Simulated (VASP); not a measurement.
# Ga2As5 (P4/mmm) in VASP: single point with PBE

Aim: the single point of Ga2As5 with PBE.

Everything below comes from runs of VASP 6.6.1. Logs are shortened: lines on timing, memory, paths and dates and some standing lists are left out, and cuts for length are marked.

## 1. The cell of the first run

It takes space group P4/mmm (No. 123, tetragonal). The conventional cell has a = 7.323 Å, b = 7.323 Å, c = 4.949 Å, α = 90.00°, β = 90.00°, γ = 90.00°. Ga (site symmetry 4/mmm) has 6 As at 2.47 to 2.55 Å within 3.3 Å. Ga (site symmetry 4/mmm) has 8 As at 3.83 Å and 6 Ga at 4.95 to 5.18 Å within 5.2 Å. As (site symmetry m2m) has 1 As at 2.23 Å and 1 Ga at 2.55 Å within 2.9 Å. As (site symmetry 4/mmm) has 2 Ga at 2.47 Å within 3.3 Å.

The cell was generated, and may not be a known phase.

## 2. Single point, PBE

File INCAR:

```
PREC = Accurate
ENCUT = 510
EDIFF = 1E-6
ISMEAR = 0
SIGMA = 0.2
LREAL = False
LASPH = True
NELM = 120
ALGO = Normal
ISIF = 2
LWAVE = False
LCHARG = False
GGA = PE
NBANDS = 60
GGA_COMPAT = False
```

File KPOINTS:

```
regular mesh
0
Gamma
  3 3 4
```

File POSCAR:

```
Ga2As5
1.0
    7.3229833315      0.0000000000      0.0000000000
    0.0000000000      7.3229833315      0.0000000000
    0.0000000000      0.0000000000      4.9490980939
Ga As
2 5
Direct
    0.5000000000      0.5000000000      0.0000000000
    0.0000000000      0.0000000000      0.0000000000
    0.1520620282      0.5000000000      0.0000000000
    0.8479379718      0.5000000000      0.0000000000
    0.5000000000      0.1520620282      0.0000000000
    0.5000000000      0.8479379718      0.0000000000
    0.5000000000      0.5000000000      0.5000000000
```

Potentials or basis: VASP PAW PBE potentials, release 64 (Ga_d, As_d).

Run with:

```console
$ cat potpaw_PBE.64/Ga_d/POTCAR potpaw_PBE.64/As_d/POTCAR > POTCAR
$ mpirun -np 1 vasp_std > vasp.out
```

OUTCAR:

```text
PREC = Accurate
   ENCUT = 510
   EDIFF = 1E-6
   ISMEAR = 0
   LREAL = False
   LASPH = True
   NELM = 120
   ISIF = 2
   GGA = PE

 ion  position               nearest neighbor table
   1  0.500  0.500  0.000-   7 2.47   7 2.47   5 2.55   6 2.55   3 2.55   4 2.55
   2  0.000  0.000  0.000-
   3  0.152  0.500  0.000-   4 2.23   1 2.55
   4  0.848  0.500  0.000-   3 2.23   1 2.55
   5  0.500  0.152  0.000-   6 2.23   1 2.55
   6  0.500  0.848  0.000-   5 2.23   1 2.55
   7  0.500  0.500  0.500-   1 2.47   1 2.47

  LATTYP: Found a simple tetragonal cell.
 ALAT       =     7.3229833315
 C/A-ratio  =     0.6758308561

  Lattice vectors:

 A1 = (   7.3229833315,   0.0000000000,   0.0000000000)
 A2 = (   0.0000000000,   7.3229833315,   0.0000000000)
 A3 = (   0.0000000000,   0.0000000000,   4.9490980939)

Analysis of symmetry for initial positions (statically):
=====================================================================
 Subroutine PRICEL returns:
 Original cell was already a primitive cell.

 Routine SETGRP: Setting up the symmetry group for a
 simple tetragonal supercell.

 Subroutine GETGRP returns: Found 16 space group operations
 (whereof 16 operations were pure point group operations)
 out of a pool of 16 trial point group operations.

The static configuration has the point symmetry D_4h.

Analysis of symmetry for dynamics (positions and initial velocities):
=====================================================================
 Subroutine PRICEL returns:
 Original cell was already a primitive cell.

 Routine SETGRP: Setting up the symmetry group for a
 simple tetragonal supercell.

 Subroutine GETGRP returns: Found 16 space group operations
 (whereof 16 operations were pure point group operations)
 out of a pool of 16 trial point group operations.

The dynamic configuration has the point symmetry D_4h.

 Subroutine INISYM returns: Found 16 space group operations
 (whereof 16 operations are pure point group operations),
 and found     1 'primitive' translations

----------------------------------------------------------------------------------------

                                     Primitive cell

  volume of cell :     265.4008

  direct lattice vectors                    reciprocal lattice vectors
     7.322983331  0.000000000  0.000000000     0.136556367  0.000000000  0.000000000
     0.000000000  7.322983331  0.000000000     0.000000000  0.136556367  0.000000000
     0.000000000  0.000000000  4.949098094     0.000000000  0.000000000  0.202057017

  length of vectors
     7.322983331  7.322983331  4.949098094     0.136556367  0.136556367  0.202057017

  position of ions in fractional coordinates (direct lattice)
     0.500000000  0.500000000  0.000000000
     0.000000000  0.000000000  0.000000000
     0.152062028  0.500000000  0.000000000
     0.847937972  0.500000000  0.000000000
     0.500000000  0.152062028  0.000000000
     0.500000000  0.847937972  0.000000000
     0.500000000  0.500000000  0.500000000

  ion indices of the primitive-cell ions
   primitive index   ion index
                 1           1
                 2           2
                 3           3
                 4           4
                 5           5
                 6           6
                 7           7

----------------------------------------------------------------------------------------

 KPOINTS: regular mesh

Automatic generation of k-mesh.
 Grid dimensions read from file:
 generate k-points for:    3    3    4

 Generating k-lattice:

  Cartesian coordinates                     Fractional coordinates (reciprocal lattice)
     0.045518789  0.000000000  0.000000000     0.333333333  0.000000000  0.000000000
     0.000000000  0.045518789  0.000000000     0.000000000  0.333333333  0.000000000
     0.000000000  0.000000000  0.050514254     0.000000000  0.000000000  0.250000000

  Length of vectors
     0.045518789  0.045518789  0.050514254

  Shift w.r.t. Gamma in fractional coordinates (k-lattice)
     0.000000000  0.000000000  0.000000000

 Subroutine IBZKPT returns following result:
 ===========================================

 Found      9 irreducible k-points:

 Following reciprocal coordinates:
            Coordinates               Weight
  0.000000  0.000000  0.000000      1.000000
  0.333333  0.000000  0.000000      4.000000
  0.333333  0.333333  0.000000      4.000000
  0.000000  0.000000  0.250000      2.000000
  0.333333  0.000000  0.250000      8.000000
  0.333333  0.333333  0.250000      8.000000
  0.000000  0.000000  0.500000      1.000000
  0.333333  0.000000  0.500000      4.000000
  0.333333  0.333333  0.500000      4.000000
   k-points           NKPTS =      9   k-points in BZ     NKDIM =      9   number of bands    NBANDS=     60
   number of dos      NEDOS =    301   number of ions     NIONS =      7
   total plane-waves  NPLWV = 104976
   dimension x,y,z NGX =    54 NGY =   54 NGZ =   36
   dimension x,y,z NGXF=   108 NGYF=  108 NGZF=   72
   ions per type =               2   5
   NGX,Y,Z   is equivalent  to a cutoff of  12.26, 12.26, 12.09 a.u.
   NGXF,Y,Z  is equivalent  to a cutoff of  24.52, 24.52, 24.19 a.u.
 SYSTEM =  unknown system
   PREC   = accura    normal or accurate (medium, high low for compatibility)
   ISTART =      0    job   : 0-new  1-cont  2-samecut
   ICHARG =      2    charge: 1-file 2-atom 10-const
   ISPIN  =      1    spin polarized calculation?
   LNONCOLLINEAR =      F non collinear calculations
   LSORBIT =      F    spin-orbit coupling
   LASPH  =      T    aspherical Exc in radial PAW
   ENCUT  =  510.0 eV  37.48 Ry    6.12 a.u.  13.48 13.48  9.11*2*pi/ulx,y,z
   NELM   =    120;   NELMIN=  2; NELMDL= -5     # of ELM steps
   EDIFF  = 0.1E-05   stopping-criterion for ELM
   LREAL  =      F    real-space projection
   EDIFFG = 0.1E-04   stopping-criterion for IOM
   NSW    =      0    number of steps for IOM
   IBRION =     -1    ionic relax: 0-MD 1-quasi-New 2-CG
   NFREE  =      0    steps in history (QN), initial steepest desc. (CG)
   ISIF   =      2    stress and relaxation
   ISYM   =      2    0-nonsym 1-usesym 2-fastsym
   POTIM  = 0.5000    time-step for ionic-motion
   TEBEG  =    0.0;   TEEND  =   0.0 temperature during run
   PSTRESS=    0.0 pullay stress
   NELECT =     101.0000    total number of electrons
   NUPDOWN=      -1.0000    fix difference up-down
   EMIN   =  10.00;   EMAX   =-10.00  energy-range for DOS
   EFERMI =   0.00;   METHOD = LEGACY
   ISMEAR =     0;   SIGMA  =   0.20  broadening in eV -4-tet -1-fermi 0-gaus
   EFERMI_NEDOS =   21; number of points for ismear=-14 and -15
   IALGO  =     38    algorithm
   IMIX   =      4    mixing-type and parameters
     AMIX     =   0.40;   BMIX     =  1.00
     AMIX_MAG =   1.60;   BMIX_MAG =  1.00
  volume/ion in A,a.u.               =      37.91       255.86
  Fermi-wavevector in a.u.,A,eV,Ry     =   1.186355  2.241885 19.149351  1.407438
  Thomas-Fermi vector in A             =   2.322529
   LORBIT       =      0    0 simple, 1 ext, 2 COOP (PROOUT), +10 PAW based schemes
   GGA     = PE    functional components
   LHFCALC =     F    Hartree Fock is set to
   AEXX    =    0.0000 exact exchange contribution
   IVDW    =     0    specifies the selected vdW correction
   LEPSILON=     F    determine dielectric tensor
   LRPA    =     F    only Hartree local field effects (RPA)
 non-spin polarized calculation
 Gauss-broadening in eV      SIGMA  =   0.20
  energy-cutoff  :      510.00
  volume of cell :      265.40
 maximum number of plane-waves:      6987
 NGX is ok and might be reduce to    54

 number of electron     101.0000022 magnetization

 Free energy of the ion-electron system (eV)
  ---------------------------------------------------
  ext. energy  EPLUGINS =         0.00000000
  ---------------------------------------------------
  free energy    TOTEN  =       -23.53158014 eV

  energy without entropy =      -23.45002360  energy(sigma->0) =      -23.49080187

 E-fermi :   0.3445     XC(G=0):  -7.5116

 val. band max:        0.3235326751   @ k =   0.3333   0.0000   0.0000
 cond. band min:       0.4605312487   @ k =   0.3333   0.3333   0.0000
 fundamental gap:      0.1369985736
 Fermi energy:         0.3444787738

 k-point     1 :       0.0000    0.0000    0.0000
  band No.  band energies     occupation
      1     -35.5877      2.00000
      2     -35.5862      2.00000
      3     -35.4738      2.00000
      4     -35.4738      2.00000
      5     -35.4566      2.00000
      6     -35.4560      2.00000
[... 52 lines left out ...]
     59       3.1731      0.00000
     60       3.1731      0.00000

 k-point     2 :       0.3333    0.0000    0.0000
  band No.  band energies     occupation
      1     -35.5873      2.00000
      2     -35.5865      2.00000
      3     -35.4738      2.00000
      4     -35.4738      2.00000
      5     -35.4565      2.00000
      6     -35.4562      2.00000
[... 52 lines left out ...]
     59       2.9793      0.00000
     60       4.0989      0.00000

 k-point     3 :       0.3333    0.3333    0.0000
  band No.  band energies     occupation
      1     -35.5870      2.00000
      2     -35.5866      2.00000
      3     -35.4750      2.00000
      4     -35.4725      2.00000
      5     -35.4564      2.00000
      6     -35.4563      2.00000
[... 367 lines left out ...]
     59       3.2403      0.00000
     60       4.6019      0.00000

 k-point     9 :       0.3333    0.3333    0.5000
  band No.  band energies     occupation
      1     -35.5870      2.00000
      2     -35.5866      2.00000
      3     -35.4750      2.00000
      4     -35.4725      2.00000
      5     -35.4564      2.00000
      6     -35.4563      2.00000
[... 52 lines left out ...]
     59       4.3486      0.00000
     60       4.8088      0.00000

------------------------ aborting loop because EDIFF is reached ----------------------------------------

  FORCE on cell =-STRESS in cart. coord.  units (eV):
  Direction    XX          YY          ZZ          XY          YZ          ZX
  --------------------------------------------------------------------------------------
  -------------------------------------------------------------------------------------
  Total        0.8321450      0.8321450      0.3987685      0.0000000      0.0000000      0.0000000
  in kB        5.0235117      5.0235117      2.4072945      0.0000000      0.0000000      0.0000000
  external PRESSURE =       4.1514393 kB  Pullay stress =       0.0000000 kB

 VOLUME and BASIS-vectors are now :
 -----------------------------------------------------------------------------
  energy-cutoff  :      510.00
  volume of cell :      265.40
      direct lattice vectors                 reciprocal lattice vectors
     7.322983331  0.000000000  0.000000000     0.136556367  0.000000000  0.000000000
     0.000000000  7.322983331  0.000000000     0.000000000  0.136556367  0.000000000
     0.000000000  0.000000000  4.949098094     0.000000000  0.000000000  0.202057017

 POSITION                                       TOTAL-FORCE (eV/Angst)
 -----------------------------------------------------------------------------------
      3.66149      3.66149      0.00000         0.000000      0.000000      0.000000
      0.00000      0.00000      0.00000         0.000000      0.000000      0.000000
      1.11355      3.66149      0.00000        -0.054975      0.000000      0.000000
      6.20944      3.66149      0.00000         0.054975      0.000000      0.000000
      3.66149      1.11355      0.00000         0.000000     -0.054975      0.000000
      3.66149      6.20944      0.00000         0.000000      0.054975      0.000000
      3.66149      3.66149      2.47455         0.000000      0.000000      0.000000
 -----------------------------------------------------------------------------------
    total drift:                                0.000000      0.000000     -0.000000

  FREE ENERGIE OF THE ION-ELECTRON SYSTEM (eV)
  ---------------------------------------------------
  free  energy   TOTEN  =       -23.5315801357 eV

  energy  without entropy=      -23.4500235956  energy(sigma->0) =      -23.49080187
```

Wall time 3.3 min (1 thread of AMD EPYC 7R43 (Zen 3), shared host); peak memory 0.32 GiB.

Results:

- Free energy: -23.5316 eV
- Pressure: 0.4 GPa
- Largest force: 0.055 eV/Å
- Band gap on the k mesh: zero (an odd number of electrons rules out a gap without spin polarisation)

Forces on the atoms (eV/Å):
```
Ga   0.000  0.000  0.000
Ga   0.000  0.000  0.000
As  -0.055  0.000  0.000
As   0.055  0.000  0.000
As   0.000 -0.055  0.000
As   0.000  0.055  0.000
As   0.000  0.000  0.000
```

Stress tensor (GPa, compression positive):
```
0.50 0.00 0.00
0.00 0.50 0.00
0.00 0.00 0.24
```

Caveat: an odd number of electrons without spin polarisation forces a metal; a magnetic or distorted state may lie lower.

The gap in the log of VASP goes by the Fermi energy; the results here count the filled bands.